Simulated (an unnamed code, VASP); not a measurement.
**Rb3NaO2 in VASP and in the unnamed code**

The input INCAR:

```
SYSTEM = Rb3NaO2
PREC = Accurate
ENCUT = 520
EDIFF = 1E-7
ISMEAR = 0
SIGMA = 0.1
LREAL = .FALSE.
LASPH = .TRUE.
NELM = 150
ALGO = Normal
ISIF = 2
LWAVE = .FALSE.
LCHARG = .FALSE.
ISPIN = 2
MAGMOM = 0 0 0 0 1 1
LORBIT = 11
GGA = PE
NBANDS = 36
```

The input KPOINTS:

```
Automatic mesh
0
G
  6 6 2
  0 0 0
```

File POSCAR:

```
Rb3NaO2
1.0
    4.9744713754      0.0000000000      0.0000000000
   -2.4872356877      4.3080185815      0.0000000000
    0.0000000000      0.0000000000      9.7309684063
Rb Na O
3 1 2
Direct
    0.3333333333      0.6666666667      0.7844481005
    0.6666666667      0.3333333333      0.2155518995
    0.0000000000      0.0000000000      0.5000000000
    0.0000000000      0.0000000000      0.0000000000
    0.0000000000      0.0000000000      0.2250122579
    0.0000000000      0.0000000000      0.7749877421
```

Input for the unnamed code:

```yaml
crystal:
  lattice:
    - [4.9744713754, 0.0, 0.0]
    - [-2.4872356877, 4.3080185815, 0.0]
    - [0.0, 0.0, 9.7309684063]
  atoms:
    - { symbol: Rb, position: [0.3333333333, 0.6666666667, 0.7844481005] }
    - { symbol: Rb, position: [0.6666666667, 0.3333333333, 0.2155518995] }
    - { symbol: Rb, position: [0.0, 0.0, 0.5] }
    - { symbol: Na, position: [0.0, 0.0, 0.0] }
    - { symbol: O, position: [0.0, 0.0, 0.2250122579], spin: 1.0 }
    - { symbol: O, position: [0.0, 0.0, 0.7749877421], spin: 1.0 }
basis:
  ecutwfc: 420
kpoints:
  mp_grid: { grid: [6, 6, 2] }
hamiltonian:
  xc: pbe
scf:
  occupations: { method: gaussian, width: 0.1 }
  lower_state_search: "off"
output:
  forces: true
  stress: true
  eigenvalues: true
  populations: true
magnetization:
  spin_polarized: true
```

Alike in both runs: task single point; functional PBE; k mesh 6 × 6 × 2; occupations gaussian, width 0.1 eV; collinear spin.

|  | VASP | unnamed code |
| --- | --- | --- |
| version | VASP 6.6.1 | unnamed code |
| potentials or method | VASP PAW PBE potentials, release 64 (Rb_sv, Na_pv, O) | scalar-relativistic, plane waves, PAW |
| plane-wave cutoff (eV) | 520 | 420 |
| valence electrons in the cell | 46 | 48 |

The unnamed code gave:

| Quantity | Value |
| --- | --- |
| gap on the k mesh at the Fermi level (eV) | none |
| pressure (GPa) | -0.1 |
| traceless stress, the component that is largest in VASP (GPa) | -0.02 |
| rms of the force components (eV/Å) | 0.014 |
| net moment per atom (μB) | 0.00 |

Task: Estimate VASP's values.

Result: gap on the k mesh at the Fermi level (eV): none; pressure (GPa): -0.1; traceless stress, the component that is largest in VASP (GPa): 0.06; rms of the force components (eV/Å): 0.016; net moment per atom (μB): 0.00.

Atom by atom the forces differ by 0.002 eV/Å (rms over components). A gap of «none» marks a metal or a gap that the smearing closes. With one functional, cell and mesh, what is left measures potentials, basis and numerics. VASP's potentials hold 46 valence electrons a cell and the unnamed code's 48, so a difference there can come from the potentials and not from the codes. The unnamed code's warnings: filled band counts differ across k points, seeded moment not kept.

How long it took:

|  | VASP | unnamed code |
| --- | --- | --- |
| wall time | not given | 38 s |
| run on | 1 core | 1 thread |
| processor | Intel Xeon Platinum 8559C (Emerald Rapids) | Intel Xeon at 2.5 GHz (Skylake/Cascade Lake) |
| launch command | `mpirun -np 1 vasp_std > vasp.out` | `dft run input.yaml --threads 1 --pin off --max-ram 2560MiB --backend cpu --events-out ev --progress --plain --runs-dir out` |

Each run was timed once on a host shared with other jobs, which can slow it. A run may also have computed things that aren't shown. The unnamed code was a development build.
